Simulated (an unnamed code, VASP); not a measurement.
**VO2: VASP beside the unnamed code**

```
V O
1.0
     4.44629    0.00000    0.00000
     0.00000    4.44629    0.00000
     0.00000    0.00000    3.00330
V O
2 4
Direct
  0.50000 0.50000 0.50000
  0.00000 0.00000 0.00000
  0.20036 0.79964 0.50000
  0.79964 0.20036 0.50000
  0.70036 0.70036 0.00000
  0.29964 0.29964 0.00000
```

Alike in both runs: task single point; functional PBE; k mesh 6 × 6 × 9; occupations fermi-dirac, width 0.05 eV; collinear spin.

```csv
,VASP,unnamed code
version,VASP 6.6.1,unnamed code
potentials or method,"VASP PAW PBE potentials, release 64 (V_sv, O)",unnamed-code PAW polarizable
plane-wave cutoff (eV),600,420
valence electrons in the cell,50,50
```

|  | VASP | unnamed code | unnamed code less VASP |
| --- | --- | --- | --- |
| gap on the k mesh at the Fermi level (eV) | none | none | - |
| pressure (GPa) | 0.7 | 0.2 | -0.53 |
| traceless stress, the component that is largest in VASP (GPa) | -12.61 | -12.74 | -0.134 |
| rms of the force components (eV/Å) | 0.107 | 0.106 | -0.0016 |
| net moment per atom (μB) | 0.33 | 0.33 | 0.000 |
| size of the moment on the site where the two differ most (μB) | 1.07 | 0.83 | -0.233 |

Site moments also hang on the region over which each program counts them. Atom by atom the forces differ by 0.002 eV/Å (rms over components). A gap of «none» marks a metal or a gap that the smearing closes.

Cost of the runs:

|  | VASP | unnamed code |
| --- | --- | --- |
| wall time | not given | 8.2 s |
| run on | 1 core | 2 threads |
| processor | AMD EPYC 9R45 (Zen 5) | Intel Xeon Platinum 8259CL (Skylake/Cascade Lake) |
| launch command | `mpirun -np 1 vasp_std > vasp.out` | `dft run input.yaml --threads 2 --pin off --max-ram 5120MiB --backend cpu --events-out ev --progress --plain --runs-dir out` |

Each run was timed once on a shared host, so it is rough. A run may also have computed things that aren't shown. The unnamed code was a development build. These times show the scale of the cost.
